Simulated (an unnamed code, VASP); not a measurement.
**YW3: VASP beside the unnamed code**

File INCAR:

```
  ALGO = Normal
  EDIFF = 1E-7
  EDIFFG = -0.04
  ENCUT = 600
  GGA = PE
  IBRION = 2
  ISIF = 3
  ISMEAR = 0
  LASPH = T
  LCHARG = F
  LREAL = F
  LWAVE = F
  NELM = 100
  NSW = 90
  PREC = Accurate
  SIGMA = 0.1
```

The input KPOINTS:

```
k-points
0
Gamma
  4 4 6
```

File POSCAR:

```
YW3
1.0
    4.7809542697      0.0000000000      0.0000000000
    0.0000000000      4.7809542697      0.0000000000
    0.0000000000      0.0000000000      3.1609772077
Y W
1 3
Direct
    0.0000000000      0.0000000000      0.0000000000
    0.0000000000      0.5000000000      0.5000000000
    0.5000000000      0.0000000000      0.5000000000
    0.5000000000      0.5000000000      0.0000000000
```

Input for the unnamed code:

```yaml
crystal:
  lattice:
    - [4.7809542697, 0.0, 0.0]
    - [0.0, 4.7809542697, 0.0]
    - [0.0, 0.0, 3.1609772077]
  atoms:
    - { symbol: "Y", position: [0.0, 0.0, 0.0] }
    - { symbol: W, position: [0.0, 0.5, 0.5] }
    - { symbol: W, position: [0.5, 0.0, 0.5] }
    - { symbol: W, position: [0.5, 0.5, 0.0] }
basis:
  ecutwfc: 420
kpoints:
  mp_grid: { grid: [4, 4, 6] }
hamiltonian:
  xc: pbe
scf:
  occupations: { method: gaussian, width: 0.1 }
  lower_state_search: "off"
output:
  forces: true
  stress: true
  eigenvalues: true
relax:
  adjacent_minimum: "off"
  f_tol: 0.04
  max_steps: 70
  cell: { stress_tol: 0.4 }
```

Alike in both runs: task relaxation of cell and atoms; functional PBE; k mesh 4 × 4 × 6; occupations gaussian, width 0.1 eV; no spin polarisation.

```csv
,VASP,unnamed code
version,VASP 6.6.1,unnamed code
potentials or method,"VASP PAW PBE potentials, release 64 (Y_sv, W_sv)","scalar-relativistic, plane waves, PAW"
plane-wave cutoff (eV),600,420
valence electrons in the cell,53,53
```

|  | VASP | unnamed code | unnamed code less VASP |
| --- | --- | --- | --- |
| gap on the k mesh at the Fermi level, each at its own relaxed structure (eV) | none | none | - |
| relaxed volume (Å³/atom) | 18.09 | 18.09 | -0.002 |
| relaxed length of the cell vector where the two differ most in proportion (Å) | 3.194 | 3.191 | -0.0031 |

A gap of «none» marks a metal or a gap that the smearing closes.

Spin-orbit coupling is off throughout.

Wall times: PBE cell relaxation in the unnamed code, 10 s on one thread of Arm Neoverse V2. The times give a sense of scale, and aren't a controlled comparison. The hosts were shared with other jobs. The unnamed code was a development build.
